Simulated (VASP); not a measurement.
Input of a VASP 6.6.1 run:

The input INCAR:

```
SYSTEM = Si30As
PREC     = Accurate       ! precision mode
ENCUT    = 400            ! plane-wave cutoff, eV
EDIFF    = 1E-6           ! SCF threshold, eV
ISMEAR   = -1             ! smearing method
SIGMA    = 0.01           ! smearing width, eV
LREAL    = Auto         
LASPH    = .TRUE.         ! aspherical terms in the spheres
NELM     = 120            ! most SCF steps
ALGO     = Normal         ! electronic algorithm
ISIF     = 2              ! what is computed and relaxed
LWAVE    = .FALSE.        ! write WAVECAR
LCHARG   = .FALSE.        ! write CHGCAR
GGA      = PE             ! functional
NELECT   = 126.0        
NBANDS   = 84             ! bands
GGA_COMPAT= .FALSE.
```

Contents of KPOINTS:

```
regular mesh
0
G
  1 1 1
  0 0 0
```

POSCAR

```
Si30As
1.0
   -5.4697269700      5.4697269700      5.4697269700
    5.4697269700     -5.4697269700      5.4697269700
    5.4697269700      5.4697269700     -5.4697269700
Si As
30 1
Direct
   -0.0007777353     -0.0078087993      0.2352005881
   -0.0010887198      0.2332077098     -0.0056643595
    0.0016208304      0.5199235749      0.7576009777
    0.0015913957      0.7557439380      0.5218069413
    0.2471579491      0.0034011753      0.0055461635
    0.2361393004      0.2708864644      0.7221430835
    0.2362414079      0.7198378496      0.2731652801
    0.4883698976      0.0039065935      0.7510908721
    0.4975093848      0.2315718878      0.4915390685
    0.4974738255      0.4893389587      0.2332598148
    0.4881323171      0.7488947844      0.0055616122
    0.7512309156      0.0016651654      0.5013944965
    0.7631505234      0.2555867976      0.2576497891
    0.7514003025      0.4996170769      0.0038216716
    0.6961483673      0.7267338062      0.7287405792
   -0.0060790969     -0.0067881816      0.4835860207
    0.0218379273      0.2582363814      0.2603382231
   -0.0059681224      0.4817267872     -0.0047309491
   -0.0277338340      0.7599725768      0.7618731287
    0.2452290594     -0.0244008523      0.2484568256
    0.2447019764      0.2460701434     -0.0223509328
    0.2435582265      0.5528300620      0.7215154470
    0.2436525639      0.7198078664      0.5551042157
    0.4931718740     -0.0011504231      0.0009298453
    0.4911748822      0.2584058597      0.7450435867
    0.4910373067      0.7428305878      0.2601216675
    0.7287694654     -0.0073670953      0.7406746301
    0.7602778937      0.2572102790      0.5088031844
    0.7604504800      0.5067886414      0.2592926498
    0.7288591408      0.7387603663     -0.0052973394
    0.4105267982      0.4283598638      0.4303260497
```

Potentials or basis: VASP PAW PBE potentials, release 64 (Si, As).

Command:

```bash
$ cat potpaw_PBE.64/Si/POTCAR potpaw_PBE.64/As/POTCAR > POTCAR
$ mpirun -np 1 vasp_gam > vasp.out
```

Q: Estimate the largest force.

A: 0.027 eV/Å.

Forces on the atoms (eV/Å):
```
Si   0.002 -0.002  0.003
Si  -0.003  0.000  0.003
Si  -0.002  0.006 -0.004
Si  -0.001  0.001  0.000
Si  -0.009  0.001  0.000
Si  -0.005  0.000  0.003
Si  -0.003  0.001  0.009
Si   0.000  0.000 -0.005
Si  -0.012  0.021 -0.012
Si  -0.008 -0.009  0.012
Si   0.000  0.003  0.004
Si   0.005 -0.002  0.000
Si   0.006  0.000 -0.007
Si   0.000 -0.001 -0.003
Si   0.012  0.009  0.010
Si   0.002 -0.001 -0.001
Si  -0.011  0.003 -0.002
Si   0.002 -0.003 -0.003
Si   0.000 -0.001 -0.002
Si   0.007 -0.011 -0.005
Si   0.007  0.006 -0.001
Si   0.007  0.001 -0.004
Si   0.010 -0.001  0.003
Si   0.000 -0.009  0.001
Si   0.001  0.002  0.000
Si  -0.002  0.006 -0.001
Si  -0.003 -0.001  0.004
Si   0.002 -0.001  0.004
Si  -0.001 -0.001 -0.002
Si  -0.001  0.002 -0.001
As   0.000 -0.018 -0.004
```

Caveat: the k points lie up to 0.81 Å⁻¹ apart, too coarse for converged energies, forces and pressures; the cell carries a net charge on a neutralising background, which shifts energy and pressure.

Timing: the PBE single point behind this (31 atoms in its input) took 69 s (wall time) on one MPI rank of Intel Xeon 8481C. The host was shared with other jobs, which can slow a run.
